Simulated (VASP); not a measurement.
BaSr: single point with PBE

BaSr, a sheet with vacuum:

```
CELL_PARAMETERS angstrom
4.35985 0.00000 0.00000
-2.17993 3.77574 0.00000
0.00000 0.00000 28.41491
ATOMIC_POSITIONS crystal
Ba 0.66667 0.33333 0.35905
Sr 0.33333 0.66667 0.23923
```

```yaml
Program: VASP 6.6.1
Task: single point
Functional: PBE
Potentials_or_basis: VASP PAW PBE potentials, release 64 (Ba_sv, Sr_sv)
Cutoff: 400 eV
k_mesh: 3 × 3 × 1
Occupations: gaussian, width 0.1 eV
Spin: no spin polarisation
```

```json
{"Largest force": "0.029 eV/Å"}
```

Forces on the atoms (eV/Å):
```
Ba   0.000  0.000 -0.029
Sr   0.000  0.000  0.029
```

Levels at points of the mesh, in eV from the Fermi level:
```
           k point  band 7  band 8  band 9  band 10  band 11  band 12  band 13  band 14
(0.00, 0.00, 0.00)  -14.08  -14.08   -2.99    -1.79     0.21     0.32     1.42     1.68
```

It used 56 s of CPU time on 1 thread of Intel(R) Xeon(R) Processor (Emerald Rapids), on a shared host.

Caveat: the k points lie up to 0.55 Å⁻¹ apart; spin-orbit coupling is left out, which moves the levels of the heavy elements.
